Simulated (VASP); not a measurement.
# ZrSe3 (Im-3m) in VASP: a series of runs

ZrSe3 is run at these levels: PBE; tasks: single point, relaxation of cell and atoms.

Program: VASP 6.6.1. These are calculated values, not measurements. Logs are shortened: lines on timing, memory, paths and dates and some standing lists are left out, and cuts for length are marked.

**1. The cell of the first run**

The structure is cubic, space group Im-3m (No. 229). The conventional cell has a = 5.636 Å, b = 5.636 Å, c = 5.636 Å, α = 90.00°, β = 90.00°, γ = 90.00°. Within 3.7 Å of Zr (site symmetry m-3m) lie 6 Se at 2.82 Å. Se (site symmetry 4/mmm) has 2 Zr at 2.82 Å and 4 Se at 2.82 Å within 3.7 Å.

The cell was generated, and may not be a known phase.

**2. Single point, PBE**

Contents of INCAR:

```
ALGO = Normal
EDIFF = 1E-6
ENCUT = 500
GGA = PE
GGA_COMPAT = False
ISIF = 2
ISMEAR = 0
LASPH = True
LCHARG = True
LELF = True
LREAL = False
LVHAR = True
LWAVE = False
NBANDS = 23
NELM = 120
PREC = Accurate
SIGMA = 0.1
```

Contents of KPOINTS:

```
k-points
0
Gamma
  4 4 4
```

Contents of POSCAR:

```
ZrSe3
1.0
   -2.8181776940      2.8181776940      2.8181776940
    2.8181776940     -2.8181776940      2.8181776940
    2.8181776940      2.8181776940     -2.8181776940
Zr Se
1 3
Direct
    0.0000000000      0.0000000000      0.0000000000
    0.0000000000      0.5000000000      0.5000000000
    0.5000000000      0.0000000000      0.5000000000
    0.5000000000      0.5000000000      0.0000000000
```

Potentials or basis: VASP PAW PBE potentials, release 64 (Zr_sv, Se).

Started as:

```
> cat potpaw_PBE.64/Zr_sv/POTCAR potpaw_PBE.64/Se/POTCAR > POTCAR
> mpirun -np 1 vasp_std > vasp.out
```

OUTCAR:

```text
EDIFF = 1E-6
   ENCUT = 500
   GGA = PE
   ISIF = 2
   ISMEAR = 0
   LASPH = True
   LREAL = False
   NELM = 120
   PREC = Accurate

 ion  position               nearest neighbor table
   1  0.000  0.000  0.000-   2 2.82   3 2.82   4 2.82   2 2.82   3 2.82   4 2.82
   2  0.000  0.500  0.500-   1 2.82   1 2.82
   3  0.500  0.000  0.500-   1 2.82   1 2.82
   4  0.500  0.500  0.000-   1 2.82   1 2.82

  LATTYP: Found a body centered cubic cell.
 ALAT       =     5.6363553880

  Lattice vectors:

 A1 = (  -2.8181776940,   2.8181776940,   2.8181776940)
 A2 = (   2.8181776940,  -2.8181776940,   2.8181776940)
 A3 = (   2.8181776940,   2.8181776940,  -2.8181776940)

Analysis of symmetry for initial positions (statically):
=====================================================================
 Subroutine PRICEL returns:
 Original cell was already a primitive cell.

 Routine SETGRP: Setting up the symmetry group for a
 body centered cubic supercell.

 Subroutine GETGRP returns: Found 48 space group operations
 (whereof 48 operations were pure point group operations)
 out of a pool of 48 trial point group operations.

The static configuration has the point symmetry O_h .

Analysis of symmetry for dynamics (positions and initial velocities):
=====================================================================
 Subroutine PRICEL returns:
 Original cell was already a primitive cell.

 Routine SETGRP: Setting up the symmetry group for a
 body centered cubic supercell.

 Subroutine GETGRP returns: Found 48 space group operations
 (whereof 48 operations were pure point group operations)
 out of a pool of 48 trial point group operations.

The dynamic configuration has the point symmetry O_h .

 Subroutine INISYM returns: Found 48 space group operations
 (whereof 48 operations are pure point group operations),
 and found     1 'primitive' translations

----------------------------------------------------------------------------------------

                                     Primitive cell

  volume of cell :      89.5293

[... 68 lines left out ...]
   ICHARG =      2    charge: 1-file 2-atom 10-const
   ISPIN  =      1    spin polarized calculation?
   LNONCOLLINEAR =      F non collinear calculations
   LSORBIT =      F    spin-orbit coupling
   LASPH  =      T    aspherical Exc in radial PAW
   ENCUT  =  500.0 eV  36.75 Ry    6.06 a.u.   8.90  8.90  8.90*2*pi/ulx,y,z
   NELM   =    120;   NELMIN=  2; NELMDL= -5     # of ELM steps
   EDIFF  = 0.1E-05   stopping-criterion for ELM
   LREAL  =      F    real-space projection
   EDIFFG = 0.1E-04   stopping-criterion for IOM
   NSW    =      0    number of steps for IOM
   IBRION =     -1    ionic relax: 0-MD 1-quasi-New 2-CG
   NFREE  =      0    steps in history (QN), initial steepest desc. (CG)
   ISIF   =      2    stress and relaxation
   ISYM   =      2    0-nonsym 1-usesym 2-fastsym
   POTIM  = 0.5000    time-step for ionic-motion
   TEBEG  =    0.0;   TEEND  =   0.0 temperature during run
   PSTRESS=    0.0 pullay stress
   NELECT =      30.0000    total number of electrons
   NUPDOWN=      -1.0000    fix difference up-down
   EMIN   =  10.00;   EMAX   =-10.00  energy-range for DOS
   EFERMI =   0.00;   METHOD = LEGACY
   ISMEAR =     0;   SIGMA  =   0.10  broadening in eV -4-tet -1-fermi 0-gaus
   EFERMI_NEDOS =   21; number of points for ismear=-14 and -15
   IALGO  =     38    algorithm
   IMIX   =      4    mixing-type and parameters
     AMIX     =   0.40;   BMIX     =  1.00
     AMIX_MAG =   1.60;   BMIX_MAG =  1.00
  volume/ion in A,a.u.               =      22.38       151.04
  Fermi-wavevector in a.u.,A,eV,Ry     =   1.137087  2.148782 17.591870  1.292966
  Thomas-Fermi vector in A             =   2.273792
   LORBIT       =      0    0 simple, 1 ext, 2 COOP (PROOUT), +10 PAW based schemes
   GGA     = PE    functional components
   LHFCALC =     F    Hartree Fock is set to
   AEXX    =    0.0000 exact exchange contribution
   IVDW    =     0    specifies the selected vdW correction
   LEPSILON=     F    determine dielectric tensor
   LRPA    =     F    only Hartree local field effects (RPA)
 non-spin polarized calculation
 Gauss-broadening in eV      SIGMA  =   0.10
  energy-cutoff  :      500.00
  volume of cell :       89.53
 maximum number of plane-waves:      2316
   NGX = 17   NGY = 17   NGZ = 17

 number of electron      30.0000003 magnetization

 Free energy of the ion-electron system (eV)
  ---------------------------------------------------
  ext. energy  EPLUGINS =         0.00000000
  ---------------------------------------------------
  free energy    TOTEN  =       -20.08586262 eV

  energy without entropy =      -20.04962126  energy(sigma->0) =      -20.06774194

 E-fermi :   6.6453     XC(G=0): -10.2732

 val. band max:        6.5536409508   @ k =   0.2500   0.0000   0.0000
 cond. band min:       6.6712066211   @ k =   0.5000   0.5000   0.2500
 fundamental gap:      0.1175656702
 Fermi energy:         6.6452918295

 k-point     1 :       0.0000    0.0000    0.0000
  band No.  band energies     occupation
      1     -43.3807      2.00000
      2     -21.4092      2.00000
      3     -21.4092      2.00000
      4     -21.4092      2.00000
      5      -9.2962      2.00000
      6      -5.8887      2.00000
[... 197 lines left out ...]
     22       9.3356      0.00000
     23      14.3095      0.00000

------------------------ aborting loop because EDIFF is reached ----------------------------------------

  FORCE on cell =-STRESS in cart. coord.  units (eV):
  Direction    XX          YY          ZZ          XY          YZ          ZX
  --------------------------------------------------------------------------------------
  -------------------------------------------------------------------------------------
  Total        0.0309179      0.0309179      0.0309179      0.0000000     -0.0000000      0.0000000
  in kB        0.5532938      0.5532938      0.5532938      0.0000000     -0.0000000      0.0000000
  external PRESSURE =       0.5532938 kB  Pullay stress =       0.0000000 kB

 VOLUME and BASIS-vectors are now :
 -----------------------------------------------------------------------------
  energy-cutoff  :      500.00
  volume of cell :       89.53
      direct lattice vectors                 reciprocal lattice vectors
    -2.818177694  2.818177694  2.818177694     0.000000000  0.177419614  0.177419614
     2.818177694 -2.818177694  2.818177694     0.177419614  0.000000000  0.177419614
     2.818177694  2.818177694 -2.818177694     0.177419614  0.177419614  0.000000000

 POSITION                                       TOTAL-FORCE (eV/Angst)
 -----------------------------------------------------------------------------------
      0.00000      0.00000      0.00000         0.000000     -0.000000      0.000000
      2.81818      0.00000      0.00000         0.000000     -0.000000      0.000000
      0.00000      2.81818      0.00000         0.000000      0.000000     -0.000000
      0.00000      0.00000      2.81818        -0.000000      0.000000     -0.000000
 -----------------------------------------------------------------------------------
    total drift:                                0.000000      0.000000     -0.000000

  FREE ENERGIE OF THE ION-ELECTRON SYSTEM (eV)
  ---------------------------------------------------
  free  energy   TOTEN  =       -20.0858626179 eV

  energy  without entropy=      -20.0496212622  energy(sigma->0) =      -20.06774194
```

Run time: 24 s. Hardware: 1 thread of Intel Xeon (Emerald Rapids), shared host; peak memory 0.2 GiB.

Results:

- Free energy: -20.0859 eV
- Pressure: 0.1 GPa
- Band gap on the k mesh: zero (bands 15 and 16 overlap by 3.06 eV)

Levels at points of the mesh, in eV from the Fermi level:
```csv
k point,band 11,band 12,band 13,band 14,band 15,band 16,band 17,band 18,band 19,band 20
"(0.00, 0.00, 0.00)",-3.30,-3.30,-3.30,-0.97,-0.97,-0.97,0.93,0.93,1.84,2.12
"(0.50, 0.00, 0.00)",-3.73,-2.80,-2.76,-2.55,-2.27,0.38,0.87,1.26,2.01,2.48
"(0.50, 0.50, 0.50)",-2.43,-2.43,-2.43,0.30,0.30,0.30,1.16,1.16,2.34,2.34
```

Caveat: the k points lie up to 0.39 Å⁻¹ apart, too coarse for converged energies and pressures of a metal.

[end of part 1 of 2]

The gap in the log of VASP goes by the Fermi energy; the results here count the filled bands.